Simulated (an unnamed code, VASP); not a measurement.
**Two plane-wave programs on Re**

Contents of POSCAR:

```
Re
1.0
    0.0000000000      1.9552500000      1.9750000000
    1.9750000000      0.0000000000      1.9750000000
    1.9750000000      1.9552500000      0.0000000000
Re
1
Direct
    0.0000000000      0.0000000000      0.0000000000
```

INCAR.step1

```
SYSTEM = Re
PREC = Accurate ; ENCUT = 520
ISMEAR = 0 ; SIGMA = 0.15
LREAL = .False. ; LASPH = .True.
NELM = 80 ; NBANDS = 10
GGA = PE ; ALGO = Normal
EDIFF = 1E-4 ; LWAVE = .True.
LCHARG = .False.
```

Contents of INCAR.step2:

```
SYSTEM = Re
PREC = Accurate ; ENCUT = 520
EDIFF = 1E-6 ; ISMEAR = 0
SIGMA = 0.15 ; LREAL = .False.
LASPH = .True. ; NELM = 80
ALGO = Normal ; ISIF = 2
LWAVE = .False. ; LCHARG = .False.
METAGGA = R2SCAN ; LMIXTAU = .True.
NBANDS = 10 ; ISTART = 1
```

File KPOINTS:

```
Automatic mesh
0
Gamma
  20 20 20
  0 0 0
```

Input for the unnamed code:

```yaml
crystal:
  lattice:
    - [0.0, 1.95525, 1.975]
    - [1.975, 0.0, 1.975]
    - [1.975, 1.95525, 0.0]
  atoms:
    - { symbol: Re, position: [0.0, 0.0, 0.0] }
basis:
  ecutwfc: 500
kpoints:
  mp_grid: { grid: [20, 20, 20] }
hamiltonian:
  xc: r2scan
scf:
  occupations: { method: gaussian, width: 0.15 }
output:
  forces: true
  stress: true
  eigenvalues: true
```

Change from the starting cell: strain -0.0100 x Voigt [0, 1, 0, 0, 0, 0], atoms carried along.

Alike in both runs: task single point; functional r2SCAN; k mesh 20 × 20 × 20; occupations gaussian, width 0.15 eV; no spin polarisation.

|  | VASP | unnamed code |
| --- | --- | --- |
| version | VASP 6.6.1 | unnamed code |
| potentials or method | VASP PAW PBE potentials, release 64 (Re) | scalar-relativistic, plane waves, PAW |
| plane-wave cutoff (eV) | 520 | 500 |
| valence electrons in the cell | 7 | 15 |

|  | VASP | unnamed code | unnamed code less VASP |
| --- | --- | --- | --- |
| gap on the k mesh at the Fermi level (eV) | none | none | - |
| pressure (GPa) | -12.3 | -12.1 | +0.22 |
| traceless stress, the component that is largest in VASP (GPa) | 1.80 | 1.82 | +0.016 |

VASP's potentials were made for PBE, not for r2SCAN. A gap of «none» marks a metal or a gap that the smearing closes. With one functional, cell and mesh, what is left measures potentials, basis and numerics. VASP's potentials hold 7 valence electrons a cell and the unnamed code's 15, so a difference there can come from the potentials and not from the codes.

Spin-orbit coupling is off throughout.

How long it took:

|  | unnamed code | VASP |
| --- | --- | --- |
| wall time | 9.2 s | not given |
| run on | 1 thread | 1 core |
| processor | virtual AMD Turin (Zen 5) | Intel Xeon 6975P-C (Granite Rapids) |
| launch command | `dft run input.yaml --threads 1 --pin off --max-ram 2560MiB --backend cpu --events-out ev --progress --plain --runs-dir out` | `mpirun -np 1 vasp_std > vasp.out` |

Each time is that of a single run on a host shared with other jobs, which can slow it. A time includes anything else that the run computed. The unnamed code was a development build. These times show the scale of the cost.
